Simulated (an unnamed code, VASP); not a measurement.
**Two plane-wave programs on Co**

```
Co
1.0
     2.42738    0.00000    0.00000
    -1.21369    2.10217    0.00000
     0.00000    0.00000    3.92305
Co
2
Direct
  0.33333 0.66667 0.25000
  0.66667 0.33333 0.75000
```

Alike in both runs: task single point; functional LDA; k mesh 16 × 16 × 9; occupations fermi-dirac, width 0.05 eV; collinear spin.

|  | VASP | unnamed code |
| --- | --- | --- |
| version | VASP 6.6.1 | unnamed code |
| potentials or method | VASP PAW LDA potentials, release 64 (Co) | plane waves (420 eV) with PAW, scalar-relativistic |
| plane-wave cutoff (eV) | 520 | 420 |
| valence electrons in the cell | 18 | 34 |

```csv
,VASP,unnamed code,unnamed code less VASP
pressure (GPa),-0.9,0.1,+1.09
"traceless stress, the component that is largest in VASP (GPa)",-0.73,-0.50,+0.232
net moment per atom (μB),1.50,1.52,+0.021
size of the moment on the site where the two differ most (μB),1.49,1.56,+0.072
```

The unnamed code warns that its potentials were made for another functional, while VASP's fit it. LDA's correlation is that of Perdew and Zunger in VASP and of Perdew and Wang (1992) in the unnamed code. Site moments also hang on the region over which each program counts them. VASP's potentials hold 18 valence electrons a cell and the unnamed code's 34, so a difference there can come from the potentials and not from the codes.

Run times:

- unnamed code: 5.7 s of wall time on 2 threads of an Arm Neoverse V1, started by `dft run input.yaml --threads 2 --pin off --max-ram 5120MiB --backend cpu --events-out ev --progress --plain --runs-dir out`.

Each time is that of a single run on a host shared with other jobs, which can slow it. A run may also have computed things that aren't shown. The unnamed code was a development build.
